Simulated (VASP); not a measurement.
# BiS4 (I4_1/amd) in VASP: single point with PBE

Aim: the single point of BiS4 with PBE.

Everything below comes from runs of VASP 6.6.1. Logs are shortened: lines on timing, memory, paths and dates and some standing lists are left out, and cuts for length are marked.

### 1 The cell of the first run

The structure is tetragonal, space group I4_1/amd (No. 141). The conventional cell has a = 8.201 Å, b = 8.201 Å, c = 7.324 Å, α = 90.00°, β = 90.00°, γ = 90.00°. S (site symmetry m) has 2 Bi at 2.58 to 2.89 Å and 8 S at 3.14 to 3.49 Å within 3.5 Å. Bi (site symmetry -4m2) has 8 S at 2.58 to 2.89 Å within 3.4 Å.

### 2 Single point, PBE

File POSCAR:

```
BiS4
1.0
   -4.1003820000      4.1003820000      3.6618070000
    4.1003820000     -4.1003820000      3.6618070000
    4.1003820000      4.1003820000     -3.6618070000
S Bi
8 2
Direct
    0.3520000000      0.7950000000      0.5570000000
    0.7950000000      0.7380000000      0.4430000000
    0.7380000000      0.7950000000      0.9430000000
    0.7950000000      0.3520000000      0.0570000000
    0.6480000000      0.2050000000      0.4430000000
    0.2050000000      0.6480000000      0.9430000000
    0.2620000000      0.2050000000      0.0570000000
    0.2050000000      0.2620000000      0.5570000000
    0.1250000000      0.8750000000      0.2500000000
    0.8750000000      0.1250000000      0.7500000000
```

File INCAR.step1:

```
SYSTEM = BiS4
PREC = Accurate
ENCUT = 520
EDIFF = 1E-7
ISMEAR = -1
SIGMA = 0.1
LREAL = .False.
LASPH = .True.
NELM = 80
ALGO = Normal
ISIF = 2
LWAVE = .False.
LCHARG = .True.
GGA = PE
NBANDS = 50
```

File KPOINTS.step1:

```
Automatic mesh
0
Gamma
  6 6 6
  0 0 0
```

File INCAR.step2:

```
SYSTEM = BiS4
PREC = Accurate
ENCUT = 520
EDIFF = 1E-7
ISMEAR = -5
SIGMA = 0.1
LREAL = .False.
LASPH = .True.
NELM = 80
ALGO = Normal
ISIF = 2
LWAVE = .False.
LCHARG = .False.
GGA = PE
LORBIT = 11
NEDOS = 2001
ICHARG = 11
```

File KPOINTS.step2:

```
Automatic mesh
0
Gamma
  9 9 9
  0 0 0
```

Potentials or basis: VASP PAW PBE potentials, release 64 (S, Bi_d).

Launch:

```
$ cat potpaw_PBE.64/S/POTCAR potpaw_PBE.64/Bi_d/POTCAR > POTCAR
$ cp INCAR.step1 INCAR
$ cp KPOINTS.step1 KPOINTS
$ mpirun -np 1 vasp_std > vasp.out
$ cp INCAR.step2 INCAR
$ cp KPOINTS.step2 KPOINTS
$ mpirun -np 1 vasp_std > vasp.out
```

OUTCAR:

```text
SYSTEM = BiS4
   PREC = Accurate
   ENCUT = 520
   EDIFF = 1E-7
   ISMEAR = -5
   LREAL = .False.
   LASPH = .True.
   NELM = 80
   ISIF = 2
   GGA = PE
   LORBIT = 11
   ICHARG = 11

 ion  position               nearest neighbor table
   1  0.352  0.795  0.557-   9 2.58  10 2.89
   2  0.795  0.738  0.443-  10 2.58   9 2.89
   3  0.738  0.795  0.943-   9 2.58  10 2.89
   4  0.795  0.352  0.057-  10 2.58   9 2.89
   5  0.648  0.205  0.443-  10 2.58   9 2.89
   6  0.205  0.648  0.943-   9 2.58  10 2.89
   7  0.262  0.205  0.057-  10 2.58   9 2.89
   8  0.205  0.262  0.557-   9 2.58  10 2.89
   9  0.125  0.875  0.250-   1 2.58   6 2.58   3 2.58   8 2.58   7 2.89   2 2.89   5 2.89   4 2.89

  10  0.875  0.125  0.750-   4 2.58   5 2.58   2 2.58   7 2.58   3 2.89   8 2.89   6 2.89   1 2.89

  LATTYP: Found a body centered tetragonal cell.
 ALAT       =     8.2007640000
 C/A-ratio  =     0.8930404533

  Lattice vectors:

 A1 = (  -4.1003820000,   4.1003820000,   3.6618070000)
 A2 = (   4.1003820000,  -4.1003820000,   3.6618070000)
 A3 = (   4.1003820000,   4.1003820000,  -3.6618070000)

Analysis of symmetry for initial positions (statically):
=====================================================================
 Subroutine PRICEL returns:
 Original cell was already a primitive cell.

 Routine SETGRP: Setting up the symmetry group for a
 body centered tetragonal supercell.

 Subroutine GETGRP returns: Found 16 space group operations
 (whereof  4 operations were pure point group operations)
 out of a pool of 16 trial point group operations.

The static configuration has the point symmetry C_2h.
 The point group associated with its full space group is D_4h.

Analysis of symmetry for dynamics (positions and initial velocities):
=====================================================================
 Subroutine PRICEL returns:
 Original cell was already a primitive cell.

 Routine SETGRP: Setting up the symmetry group for a
 body centered tetragonal supercell.

 Subroutine GETGRP returns: Found 16 space group operations
 (whereof  4 operations were pure point group operations)
 out of a pool of 16 trial point group operations.

The dynamic configuration has the point symmetry C_2h.
 The point group associated with its full space group is D_4h.

 Subroutine INISYM returns: Found 16 space group operations
 (whereof  4 operations are pure point group operations),
 and found     1 'primitive' translations

----------------------------------------------------------------------------------------

                                     Primitive cell

  volume of cell :     246.2658

  direct lattice vectors                    reciprocal lattice vectors
    -4.100382000  4.100382000  3.661807000     0.000000000  0.121939858  0.136544608
     4.100382000 -4.100382000  3.661807000     0.121939858  0.000000000  0.136544608
     4.100382000  4.100382000 -3.661807000     0.121939858  0.121939858  0.000000000

  length of vectors
     6.858213732  6.858213732  6.858213732     0.183067635  0.183067635  0.172449001

  position of ions in fractional coordinates (direct lattice)
     0.352000000  0.795000000  0.557000000
     0.795000000  0.738000000  0.443000000
     0.738000000  0.795000000  0.943000000
     0.795000000  0.352000000  0.057000000
     0.648000000  0.205000000  0.443000000
     0.205000000  0.648000000  0.943000000
     0.262000000  0.205000000  0.057000000
     0.205000000  0.262000000  0.557000000
     0.125000000  0.875000000  0.250000000
     0.875000000  0.125000000  0.750000000

  ion indices of the primitive-cell ions
   primitive index   ion index
                 1           1
                 2           2
                 3           3
                 4           4
                 5           5
                 6           6
                 7           7
                 8           8
                 9           9
                10          10

----------------------------------------------------------------------------------------

 KPOINTS: Automatic mesh

Automatic generation of k-mesh.
 Grid dimensions read from file:
 generate k-points for:    9    9    9

 Generating k-lattice:

  Cartesian coordinates                     Fractional coordinates (reciprocal lattice)
     0.000000000  0.013548873  0.015171623     0.111111111  0.000000000 -0.000000000
     0.013548873  0.000000000  0.015171623     0.000000000  0.111111111 -0.000000000
     0.013548873  0.013548873  0.000000000     0.000000000  0.000000000  0.111111111

  Length of vectors
     0.020340848  0.020340848  0.019161000

  Shift w.r.t. Gamma in fractional coordinates (k-lattice)
     0.000000000  0.000000000  0.000000000

 TETIRR: Found   1695 inequivalent tetrahedra from     4374

 Subroutine IBZKPT returns following result:
 ===========================================

 Found     75 irreducible k-points:

 Following reciprocal coordinates:
            Coordinates               Weight
  0.000000  0.000000  0.000000      1.000000
  0.111111  0.000000 -0.000000      8.000000
  0.222222  0.000000  0.000000      8.000000
  0.333333  0.000000  0.000000      8.000000
  0.444444  0.000000  0.000000      8.000000
  0.111111  0.111111 -0.000000      8.000000
[... 16 lines left out ...]
 -0.333333  0.333333  0.000000      4.000000
  0.444444  0.444444  0.000000      8.000000
 [... further k-points ...]
   k-points           NKPTS =     75   k-points in BZ     NKDIM =     75   number of bands    NBANDS=     46
   number of dos      NEDOS =   2001   number of ions     NIONS =     10
   total plane-waves  NPLWV = 157464
   dimension x,y,z NGX =    54 NGY =   54 NGZ =   54
   dimension x,y,z NGXF=   108 NGYF=  108 NGZF=  108
   ions per type =               8   2
   NGX,Y,Z   is equivalent  to a cutoff of  13.09, 13.09, 13.09 a.u.
   NGXF,Y,Z  is equivalent  to a cutoff of  26.18, 26.18, 26.18 a.u.
 SYSTEM =  BiS4
   PREC   = accura    normal or accurate (medium, high low for compatibility)
   ISTART =      0    job   : 0-new  1-cont  2-samecut
   ICHARG =     11    charge: 1-file 2-atom 10-const
   ISPIN  =      1    spin polarized calculation?
   LNONCOLLINEAR =      F non collinear calculations
   LSORBIT =      F    spin-orbit coupling
   LASPH  =      T    aspherical Exc in radial PAW
   ENCUT  =  520.0 eV  38.22 Ry    6.18 a.u.  12.75 12.75 12.75*2*pi/ulx,y,z
   NELM   =     80;   NELMIN=  2; NELMDL=  0     # of ELM steps
   EDIFF  = 0.1E-06   stopping-criterion for ELM
   LREAL  =      F    real-space projection
   EDIFFG = 0.1E-05   stopping-criterion for IOM
   NSW    =      0    number of steps for IOM
   IBRION =     -1    ionic relax: 0-MD 1-quasi-New 2-CG
   NFREE  =      0    steps in history (QN), initial steepest desc. (CG)
   ISIF   =      2    stress and relaxation
   ISYM   =      2    0-nonsym 1-usesym 2-fastsym
   POTIM  = 0.5000    time-step for ionic-motion
   TEBEG  =    0.0;   TEEND  =   0.0 temperature during run
   PSTRESS=    0.0 pullay stress
   NELECT =      78.0000    total number of electrons
   NUPDOWN=      -1.0000    fix difference up-down
   EMIN   =  10.00;   EMAX   =-10.00  energy-range for DOS
   EFERMI =   0.00;   METHOD = LEGACY
   ISMEAR =    -5;   SIGMA  =   0.10  broadening in eV -4-tet -1-fermi 0-gaus
   EFERMI_NEDOS =   21; number of points for ismear=-14 and -15
   IALGO  =     38    algorithm
   IMIX   =      4    mixing-type and parameters
     AMIX     =   0.40;   BMIX     =  1.00
     AMIX_MAG =   1.60;   BMIX_MAG =  1.00
  volume/ion in A,a.u.               =      24.63       166.19
  Fermi-wavevector in a.u.,A,eV,Ry     =   1.115934  2.108809 16.943440  1.245308
  Thomas-Fermi vector in A             =   2.252543
   LORBIT       =     11    0 simple, 1 ext, 2 COOP (PROOUT), +10 PAW based schemes
   GGA     = PE    functional components
   LHFCALC =     F    Hartree Fock is set to
   AEXX    =    0.0000 exact exchange contribution
   IVDW    =     0    specifies the selected vdW correction
   LEPSILON=     F    determine dielectric tensor
   LRPA    =     F    only Hartree local field effects (RPA)
 non-spin polarized calculation
 Fermi weights with tetrahedron method with Bloechl corrections
  energy-cutoff  :      520.00
  volume of cell :      246.27
 maximum number of plane-waves:      6665
 NGX is ok and might be reduce to    54

 number of electron      78.0000000 magnetization

 Free energy of the ion-electron system (eV)
  ---------------------------------------------------
  ext. energy  EPLUGINS =         0.00000000
  ---------------------------------------------------
  free energy    TOTEN  =       -31.55720807 eV

  energy without entropy =      -31.55720807  energy(sigma->0) =      -31.55720807

 E-fermi :   3.5232     XC(G=0):  -9.3112

 val. band max:        3.5583718128   @ k =  -0.4444   0.2222   0.1111
 cond. band min:       3.4863769947   @ k =  -0.3333   0.3333   0.3333
 fundamental gap:     -0.0719948181
 Fermi energy:         3.5232092229

 k-point     1 :       0.0000    0.0000    0.0000
  band No.  band energies     occupation
      1     -19.2685      2.00000
      2     -19.2570      2.00000
      3     -19.2480      2.00000
      4     -19.2428      2.00000
      5     -19.2155      2.00000
      6     -19.2155      2.00000
[... 38 lines left out ...]
     45       6.2115      0.00000
     46       8.4435      0.00000
[... 1086 lines left out ...]
      6     -19.2141      2.00000
[... 38 lines left out ...]
     45       7.5281      0.00000
     46       7.6743      0.00000

 [... further k-points ...]

------------------------ aborting loop because EDIFF is reached ----------------------------------------

  FORCE on cell =-STRESS in cart. coord.  units (eV):
  Direction    XX          YY          ZZ          XY          YZ          ZX
  --------------------------------------------------------------------------------------
  -------------------------------------------------------------------------------------
  Total        2.5848076      2.5848076     -2.5931125      0.0000000      0.0000000     -0.0000000
  in kB       16.8164654     16.8164654    -16.8704964      0.0000000      0.0000000     -0.0000000
  external PRESSURE =       5.5874781 kB  Pullay stress =       0.0000000 kB

 VOLUME and BASIS-vectors are now :
 -----------------------------------------------------------------------------
  energy-cutoff  :      520.00
  volume of cell :      246.27
      direct lattice vectors                 reciprocal lattice vectors
    -4.100382000  4.100382000  3.661807000     0.000000000  0.121939858  0.136544608
     4.100382000 -4.100382000  3.661807000     0.121939858  0.000000000  0.136544608
     4.100382000  4.100382000 -3.661807000     0.121939858  0.121939858  0.000000000

 POSITION                                       TOTAL-FORCE (eV/Angst)
 -----------------------------------------------------------------------------------
      4.10038      0.46744      2.16047         0.000000      0.673259     -0.651325
      1.58275      2.05019      3.99137        -0.673259     -0.000000     -0.651325
      4.10038      3.63294      2.16047        -0.000000     -0.673259     -0.651325
     -1.58275      2.05019      3.99137         0.673259      0.000000     -0.651325
     -0.00000      3.63294      1.50134        -0.000000     -0.673259      0.651325
      5.68313      2.05019     -0.32956        -0.673259     -0.000000      0.651325
     -0.00000      0.46744      1.50134        -0.000000      0.673259      0.651325
      2.51763      2.05019     -0.32956         0.673259      0.000000      0.651325
      4.10038     -2.05019      2.74636        -0.000000     -0.000000      0.000000
      0.00000      6.15057      0.91545        -0.000000      0.000000      0.000000
 -----------------------------------------------------------------------------------
    total drift:                               -0.000000     -0.000000     -0.000000

  FREE ENERGIE OF THE ION-ELECTRON SYSTEM (eV)
  ---------------------------------------------------
  free  energy   TOTEN  =       -31.5572080705 eV

  energy  without entropy=      -31.5572080705  energy(sigma->0) =      -31.55720807

 total charge

# of ion       s       p       d       tot
------------------------------------------
    1        1.398   2.174   0.000   3.571
    2        1.398   2.174   0.000   3.571
    3        1.398   2.174   0.000   3.571
    4        1.398   2.174   0.000   3.571
    5        1.398   2.174   0.000   3.571
    6        1.398   2.174   0.000   3.571
    7        1.398   2.174   0.000   3.571
    8        1.398   2.174   0.000   3.571
    9        1.496   1.139  10.051  12.687
   10        1.496   1.139  10.051  12.687
--------------------------------------------------
tot         14.176  19.667  20.103  53.946
```

It took 10 min on 1 thread of AMD EPYC 9R45 (Zen 5), shared host; peak memory 0.75 GiB.

What came out:

* Valence electrons inside the program's atomic spheres: S 3.57; Bi 12.69

Caveat: spin-orbit coupling is left out, which moves the levels of the heavy elements.
